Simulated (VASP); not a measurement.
Input of a VASP 6.6.1 run:

File INCAR:

```
  ALGO = Normal
  EDIFF = 1E-6
  ENCUT = 500
  GGA = PE
  GGA_COMPAT = F
  ISIF = 2
  ISMEAR = 0
  LASPH = T
  LCHARG = T
  LELF = T
  LREAL = F
  LVHAR = T
  LWAVE = F
  NBANDS = 28
  NELM = 120
  PREC = Accurate
  SIGMA = 0.1
```

The input KPOINTS:

```
k-points
0
Gamma
  6 6 2
```

The input POSCAR:

```
Ti2TeAs2
1.0
    3.8047650244      0.0000000000      0.0000000000
   -1.9023825122      3.2950231666      0.0000000000
    0.0000000000      0.0000000000      8.7197328727
Ti Te As
2 1 2
Direct
    0.3333333333      0.6666666667      0.7990487359
    0.0000000000      0.0000000000      0.4827109640
    0.6666666667      0.3333333333      0.2824020300
    0.6666666667      0.3333333333      0.6398086330
    0.6666666667      0.3333333333      0.9576195572
```

Potentials or basis: VASP PAW PBE potentials, release 64 (Ti_sv, Te, As).

Launch:

```console
$ cat potpaw_PBE.64/Ti_sv/POTCAR potpaw_PBE.64/Te/POTCAR potpaw_PBE.64/As/POTCAR > POTCAR
$ mpirun -np 1 vasp_std > vasp.out
```

(1) Predict the band gap on the k mesh.

(2) Estimate the largest force.

(3) What does it give for the pressure?

Results:

(1) zero (bands 20 and 21 overlap by 0.67 eV).

(2) 0.116 eV/Å.

(3) 0.3 GPa.

Caveat: the k points lie up to 0.36 Å⁻¹ apart, too coarse for converged energies and pressures of a metal; spin-orbit coupling is left out, which moves the levels of the heavy elements.

The PBE single point behind this (5 atoms in its input) took 44 s of wall time on one MPI rank of Intel Xeon 8481C. The host was shared, so the time is rough.
